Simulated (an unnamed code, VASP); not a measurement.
# CsCl in VASP and in the unnamed code

File INCAR:

```
SYSTEM = CsCl
PREC = Accurate
ENCUT = 500
EDIFF = 1E-6
ISMEAR = 0
SIGMA = 0.05
LREAL = .FALSE.
LASPH = .TRUE.
NELM = 120
ALGO = Normal
ISIF = 2
LWAVE = .FALSE.
LCHARG = .FALSE.
GGA = PS
NBANDS = 15
GGA_COMPAT = .FALSE.
```

Contents of KPOINTS:

```
regular mesh
0
G
  6 6 6
  0 0 0
```

File POSCAR:

```
CsCl
1.0
    0.0000000000      3.5100000000      3.2292000000
    3.5100000000      0.0000000000      3.2292000000
    3.5100000000      3.5100000000      0.0000000000
Cs Cl
1 1
Direct
    0.0000000000      0.0000000000      0.0000000000
    0.5000000000      0.5000000000      0.5000000000
```

Input for the unnamed code:

```yaml
crystal:
  lattice:
    - [0.0, 3.51, 3.2292]
    - [3.51, 0.0, 3.2292]
    - [3.51, 3.51, 0.0]
  atoms:
    - { symbol: Cs, position: [0.0, 0.0, 0.0] }
    - { symbol: Cl, position: [0.5, 0.5, 0.5] }
basis:
  ecutwfc: 420
kpoints:
  mp_grid: { grid: [6, 6, 6] }
hamiltonian:
  xc: pbesol
scf:
  occupations: { method: gaussian, width: 0.05 }
output:
  forces: true
  stress: true
  eigenvalues: true
```

Change from the starting cell: strain +0.000 along x and y, -0.080 along z, atoms carried along.

Alike in both runs: task single point; functional PBEsol; k mesh 6 × 6 × 6; occupations gaussian, width 0.05 eV; no spin polarisation.

|  | VASP | unnamed code |
| --- | --- | --- |
| version | VASP 6.6.1 | unnamed code |
| potentials or method | VASP PAW PBE potentials, release 64 (Cs_sv, Cl), cutoff 500 eV | scalar-relativistic, plane waves, PAW |
| valence electrons in the cell | 16 | 16 |

```csv
,VASP,unnamed code,unnamed code less VASP
gap on the k mesh at the Fermi level (eV),4.65,4.66,+0.011
least direct gap on the mesh (eV),4.77,4.79,+0.020
pressure (GPa),0.9,0.9,-0.03
"traceless stress, the component that is largest in VASP (GPa)",2.40,2.33,-0.065
```

VASP's potentials were made for PBE, not for PBEsol.

Neither program's run includes spin-orbit coupling.
